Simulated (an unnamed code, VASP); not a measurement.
Two plane-wave programs on B

```xyz
2
Lattice="1.8489 0.0000 0.0000 -0.9244 1.6012 0.0000 0.0000 0.0000 4.3526" Properties=species:S:1:pos:R:3 pbc="T T T"
B     0.0000    1.0674    1.0881
B     0.9244    0.5337    3.2644
```

Alike in both runs: task relaxation of cell and atoms; functional PBEsol; k mesh 33 × 33 × 14; occupations gaussian, width 0.1 eV; no spin polarisation.

```csv
,VASP,unnamed code
version,VASP 6.6.1,unnamed code
potentials or method,"VASP PAW PBE potentials, release 64 (B), cutoff 500 eV","scalar-relativistic, plane waves, PAW"
valence electrons in the cell,6,6
```

VASP gave:

```
gap on the k mesh at the Fermi level, each at its own relaxed structure (eV) : none
relaxed volume (Å³/atom)                                                     : 8.08
relaxed cell length with the largest relative difference (Å)                 : 6.393
```

Task: What did the unnamed code give for the same quantities?

Result: gap on the k mesh at the Fermi level, each at its own relaxed structure (eV): none; relaxed volume (Å³/atom): 9.01; relaxed cell length with the largest relative difference (Å): 7.137.

VASP's potentials were made for PBE, not for PBEsol. A gap of «none» marks a metal or a gap that the smearing closes. One of these differences is far larger than is usual between the two programs; its cause wasn't traced.

Noted on VASP's run: the volume moved by over 15 %.
